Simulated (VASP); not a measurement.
# Tb2PbF (P6/mmm) in VASP: notebook

Tb2PbF is run at these levels: PBE; tasks: single point, relaxation of cell and atoms.

Program: VASP 6.6.1. These are calculated values, not measurements. Logs are shortened: lines on timing, memory, paths and dates and some standing lists are left out, and cuts for length are marked.

### 1 The cell of the first run

Symmetry: P6/mmm, No. 191, hexagonal system. Conventional cell: a = 4.550 Å, b = 4.550 Å, c = 5.256 Å, α = 90.00°, β = 90.00°, γ = 120.00°. Within 3.5 Å of Tb (site symmetry -6m2) lie 3 Tb at 2.63 Å and 3 Pb at 2.63 Å. Within 3.5 Å of Pb (site symmetry 6/mmm) lie 6 Tb at 2.63 Å and 2 F at 2.63 Å. Within 3.5 Å of F (site symmetry 6/mmm) lie 2 Pb at 2.63 Å.

The cell was generated, and may not be a known phase.

### 2 Single point, PBE

The input, INCAR:

```
SYSTEM = Tb2PbF
ALGO = Normal
EDIFF = 1E-6
ENCUT = 600
GGA = PE
GGA_COMPAT = .FALSE.
ISIF = 2
ISMEAR = 0
LASPH = .TRUE.
LCHARG = .FALSE.
LMAXMIX = 6
LREAL = .FALSE.
LWAVE = .FALSE.
NBANDS = 28
NELM = 200
PREC = Accurate
SIGMA = 0.1
```

The input, KPOINTS:

```
k-points
0
G
  6 6 4
  0 0 0
```

The input, POSCAR:

```
Tb2PbF
1.0
    4.5499308700      0.0000000000      0.0000000000
   -2.2749654400      3.9403557200      0.0000000000
    0.0000000000      0.0000000000      5.2561986000
Tb Pb F
2 1 1
Direct
    0.3333333300      0.6666666700      0.0000000000
    0.6666666700      0.3333333300      0.0000000000
    0.0000000000      0.0000000000      0.0000000000
    0.0000000000      0.0000000000      0.5000000000
```

Potentials or basis: VASP PAW PBE potentials, release 64 (Tb_3, Pb_d, F), 4f in core.

Started as:

```
> cat potpaw_PBE.64/Tb_3/POTCAR potpaw_PBE.64/Pb_d/POTCAR potpaw_PBE.64/F/POTCAR > POTCAR
> mpirun -np 1 vasp_std > vasp.out
```

OUTCAR:

```text
SYSTEM = Tb2PbF
   EDIFF = 1E-6
   ENCUT = 600
   GGA = PE
   ISIF = 2
   ISMEAR = 0
   LASPH = .TRUE.
   LREAL = .FALSE.
   NELM = 200
   PREC = Accurate

 ion  position               nearest neighbor table
   1  0.333  0.667  0.000-   2 2.63   2 2.63   3 2.63   3 2.63   3 2.63   2 2.63
   2  0.667  0.333  0.000-   1 2.63   1 2.63   3 2.63   3 2.63   3 2.63   1 2.63
   3  0.000  0.000  0.000-   1 2.63   2 2.63   2 2.63   1 2.63   2 2.63   1 2.63   4 2.63   4 2.63

   4  0.000  0.000  0.500-   3 2.63   3 2.63

  LATTYP: Found a hexagonal cell.
 ALAT       =     4.5499308700
 C/A-ratio  =     1.1552260353

  Lattice vectors:

 A1 = (   4.5499308700,   0.0000000000,   0.0000000000)
 A2 = (  -2.2749654400,   3.9403557200,   0.0000000000)
 A3 = (   0.0000000000,   0.0000000000,   5.2561986000)

Analysis of symmetry for initial positions (statically):
=====================================================================
 Subroutine PRICEL returns:
 Original cell was already a primitive cell.

 Routine SETGRP: Setting up the symmetry group for a
 hexagonal supercell.

 Subroutine GETGRP returns: Found 24 space group operations
 (whereof 24 operations were pure point group operations)
 out of a pool of 24 trial point group operations.

The static configuration has the point symmetry D_6h.

Analysis of symmetry for dynamics (positions and initial velocities):
=====================================================================
 Subroutine PRICEL returns:
 Original cell was already a primitive cell.

 Routine SETGRP: Setting up the symmetry group for a
 hexagonal supercell.

 Subroutine GETGRP returns: Found 24 space group operations
 (whereof 24 operations were pure point group operations)
 out of a pool of 24 trial point group operations.

The dynamic configuration has the point symmetry D_6h.

 Subroutine INISYM returns: Found 24 space group operations
 (whereof 24 operations are pure point group operations),
 and found     1 'primitive' translations

----------------------------------------------------------------------------------------

                                     Primitive cell

  volume of cell :      94.2349

  direct lattice vectors                    reciprocal lattice vectors
     4.549930870  0.000000000  0.000000000     0.219783559  0.126892097  0.000000000
    -2.274965440  3.940355720  0.000000000     0.000000000  0.253784194  0.000000000
     0.000000000  0.000000000  5.256198600     0.000000000  0.000000000  0.190251563

  length of vectors
     4.549930870  4.549930873  5.256198600     0.253784194  0.253784194  0.190251563

  position of ions in fractional coordinates (direct lattice)
     0.333333330  0.666666670  0.000000000
     0.666666670  0.333333330  0.000000000
     0.000000000  0.000000000  0.000000000
     0.000000000  0.000000000  0.500000000

  ion indices of the primitive-cell ions
   primitive index   ion index
                 1           1
                 2           2
                 3           3
                 4           4

----------------------------------------------------------------------------------------

 KPOINTS: k-points

Automatic generation of k-mesh.
 Grid dimensions read from file:
 generate k-points for:    6    6    4

 Generating k-lattice:

  Cartesian coordinates                     Fractional coordinates (reciprocal lattice)
     0.036630593  0.021148683  0.000000000     0.166666667  0.000000000  0.000000000
     0.000000000  0.042297366  0.000000000     0.000000000  0.166666667  0.000000000
     0.000000000  0.000000000  0.047562891     0.000000000  0.000000000  0.250000000

  Length of vectors
     0.042297366  0.042297366  0.047562891

  Shift w.r.t. Gamma in fractional coordinates (k-lattice)
     0.000000000  0.000000000  0.000000000

 Subroutine IBZKPT returns following result:
 ===========================================

 Found     21 irreducible k-points:

 Following reciprocal coordinates:
            Coordinates               Weight
  0.000000  0.000000  0.000000      1.000000
  0.166667  0.000000  0.000000      6.000000
  0.333333  0.000000  0.000000      6.000000
  0.500000  0.000000  0.000000      3.000000
  0.166667  0.166667  0.000000      6.000000
  0.333333  0.166667  0.000000     12.000000
[... 13 lines left out ...]
  0.333333  0.166667  0.500000     12.000000
  0.333333  0.333333  0.500000      2.000000
   k-points           NKPTS =     21   k-points in BZ     NKDIM =     21   number of bands    NBANDS=     28
   number of dos      NEDOS =    301   number of ions     NIONS =      4
   total plane-waves  NPLWV =  54432
   dimension x,y,z NGX =    36 NGY =   36 NGZ =   42
   dimension x,y,z NGXF=    72 NGYF=   72 NGZF=   84
   ions per type =               2   1   1
   NGX,Y,Z   is equivalent  to a cutoff of  13.15, 13.15, 13.28 a.u.
   NGXF,Y,Z  is equivalent  to a cutoff of  26.31, 26.31, 26.57 a.u.
 SYSTEM =  Tb2PbF
   PREC   = accura    normal or accurate (medium, high low for compatibility)
   ISTART =      0    job   : 0-new  1-cont  2-samecut
   ICHARG =      2    charge: 1-file 2-atom 10-const
   ISPIN  =      1    spin polarized calculation?
   LNONCOLLINEAR =      F non collinear calculations
   LSORBIT =      F    spin-orbit coupling
   LASPH  =      T    aspherical Exc in radial PAW
   ENCUT  =  600.0 eV  44.10 Ry    6.64 a.u.   9.09  9.09 10.50*2*pi/ulx,y,z
   NELM   =    200;   NELMIN=  2; NELMDL= -5     # of ELM steps
   EDIFF  = 0.1E-05   stopping-criterion for ELM
   LREAL  =      F    real-space projection
[... 7 lines left out ...]
   TEBEG  =    0.0;   TEEND  =   0.0 temperature during run
   PSTRESS=    0.0 pullay stress
   NELECT =      39.0000    total number of electrons
   NUPDOWN=      -1.0000    fix difference up-down
   EMIN   =  10.00;   EMAX   =-10.00  energy-range for DOS
   EFERMI =   0.00;   METHOD = LEGACY
   ISMEAR =     0;   SIGMA  =   0.10  broadening in eV -4-tet -1-fermi 0-gaus
   EFERMI_NEDOS =   21; number of points for ismear=-14 and -15
   IALGO  =     38    algorithm
   IMIX   =      4    mixing-type and parameters
     AMIX     =   0.40;   BMIX     =  1.00
     AMIX_MAG =   1.60;   BMIX_MAG =  1.00
  volume/ion in A,a.u.               =      23.56       158.98
  Fermi-wavevector in a.u.,A,eV,Ry     =   1.219998  2.305461 20.250837  1.488395
  Thomas-Fermi vector in A             =   2.355230
   LORBIT       =      0    0 simple, 1 ext, 2 COOP (PROOUT), +10 PAW based schemes
   GGA     = PE    functional components
   LHFCALC =     F    Hartree Fock is set to
   AEXX    =    0.0000 exact exchange contribution
   IVDW    =     0    specifies the selected vdW correction
   LEPSILON=     F    determine dielectric tensor
   LRPA    =     F    only Hartree local field effects (RPA)
 non-spin polarized calculation
 Gauss-broadening in eV      SIGMA  =   0.10
  energy-cutoff  :      600.00
  volume of cell :       94.23
 maximum number of plane-waves:      3177
   NGX = 19   NGY = 19   NGZ = 21

 number of electron      39.0000010 magnetization

 Free energy of the ion-electron system (eV)
  ---------------------------------------------------
  ext. energy  EPLUGINS =         0.00000000
  ---------------------------------------------------
  free energy    TOTEN  =        -8.96751191 eV

  energy without entropy =       -8.95816997  energy(sigma->0) =       -8.96284094

 E-fermi :   4.4606     XC(G=0):  -9.5980

 val. band max:        4.4547947825   @ k =   0.1667   0.1667   0.0000
 cond. band min:       4.4780734642   @ k =   0.0000   0.0000   0.0000
 fundamental gap:      0.0232786817
 Fermi energy:         4.4606118783

 k-point     1 :       0.0000    0.0000    0.0000
  band No.  band energies     occupation
      1     -20.0870      2.00000
      2     -20.0870      2.00000
      3     -18.4683      2.00000
      4     -17.7213      2.00000
      5     -17.4750      2.00000
      6     -17.2454      2.00000
[... 20 lines left out ...]
     27       8.7437      0.00000
     28       9.7452      0.00000

 k-point     2 :       0.1667    0.0000    0.0000
  band No.  band energies     occupation
      1     -20.1001      2.00000
      2     -19.9040      2.00000
      3     -18.4209      2.00000
      4     -17.7270      2.00000
      5     -17.5377      2.00000
      6     -17.5285      2.00000
[... 20 lines left out ...]
     27       9.6280      0.00000
     28      11.0547      0.00000

 k-point     3 :       0.3333    0.0000    0.0000
  band No.  band energies     occupation
      1     -20.1251      2.00000
      2     -19.6446      2.00000
      3     -18.2929      2.00000
      4     -17.8150      2.00000
      5     -17.7009      2.00000
      6     -17.6981      2.00000
[... 20 lines left out ...]
     27      11.4312      0.00000
     28      11.4402      0.00000

 k-point     4 :       0.5000    0.0000    0.0000
  band No.  band energies     occupation
      1     -20.1369      2.00000
      2     -19.6187      2.00000
      3     -18.1874      2.00000
      4     -17.8205      2.00000
      5     -17.7241      2.00000
      6     -17.7129      2.00000
[... 485 lines left out ...]
     27       9.5899      0.00000
     28      11.4472      0.00000

 k-point    20 :       0.3333    0.1667    0.5000
  band No.  band energies     occupation
      1     -20.3692      2.00000
      2     -19.2195      2.00000
      3     -18.1884      2.00000
      4     -18.1021      2.00000
      5     -17.8357      2.00000
      6     -17.6741      2.00000
[... 20 lines left out ...]
     27       9.2086      0.00000
     28      10.2120      0.00000

 k-point    21 :       0.3333    0.3333    0.5000
  band No.  band energies     occupation
      1     -20.5360      2.00000
      2     -18.6146      2.00000
      3     -18.6146      2.00000
      4     -18.0143      2.00000
      5     -18.0143      2.00000
      6     -17.6801      2.00000
[... 20 lines left out ...]
     27       9.4450      0.00000
     28      10.0597      0.00000

------------------------ aborting loop because EDIFF is reached ----------------------------------------

  FORCE on cell =-STRESS in cart. coord.  units (eV):
  Direction    XX          YY          ZZ          XY          YZ          ZX
  --------------------------------------------------------------------------------------
  -------------------------------------------------------------------------------------
  Total       36.1190151     36.1190151     -0.4012081     -0.0000000     -0.0000000      0.0000000
  in kB      614.0934812    614.0934816     -6.8213179     -0.0000008     -0.0000000      0.0000000
  external PRESSURE =     407.1218816 kB  Pullay stress =       0.0000000 kB

 VOLUME and BASIS-vectors are now :
 -----------------------------------------------------------------------------
  energy-cutoff  :      600.00
  volume of cell :       94.23
      direct lattice vectors                 reciprocal lattice vectors
     4.549930870  0.000000000  0.000000000     0.219783559  0.126892097  0.000000000
    -2.274965440  3.940355720  0.000000000     0.000000000  0.253784194  0.000000000
     0.000000000  0.000000000  5.256198600     0.000000000  0.000000000  0.190251563

 POSITION                                       TOTAL-FORCE (eV/Angst)
 -----------------------------------------------------------------------------------
     -0.00000      2.62690      0.00000        -0.000000      0.000000      0.000000
      2.27497      1.31345      0.00000         0.000000      0.000000      0.000000
      0.00000      0.00000      0.00000         0.000000     -0.000000      0.000000
      0.00000      0.00000      2.62810         0.000000     -0.000000      0.000000
 -----------------------------------------------------------------------------------
    total drift:                               -0.000000      0.000000     -0.000000

  FREE ENERGIE OF THE ION-ELECTRON SYSTEM (eV)
  ---------------------------------------------------
  free  energy   TOTEN  =        -8.9675119109 eV

  energy  without entropy=       -8.9581699653  energy(sigma->0) =       -8.96284094
```

Run time: 48 s. Hardware: 1 thread of Intel Xeon Platinum 8488C (Sapphire Rapids), shared host; peak memory 0.26 GiB.

Results:

```
Free energy            : -8.9675 eV
Pressure               : 40.7 GPa
Band gap on the k mesh : zero (an odd number of electrons rules out a gap without spin polarisation)
```

Caveat: the stress differs along the axes, from -1 to 61 GPa; spin-orbit coupling is left out, which moves the levels of the heavy elements; the 4f electrons are frozen in the core, so they carry no moment and show no levels; the run has no spin polarisation. Spin polarisation is off, so any magnetic state and its effect on volume and gap are missing.

[end of part 1 of 2]

The gap in the log of VASP goes by the Fermi energy; the results here count the filled bands.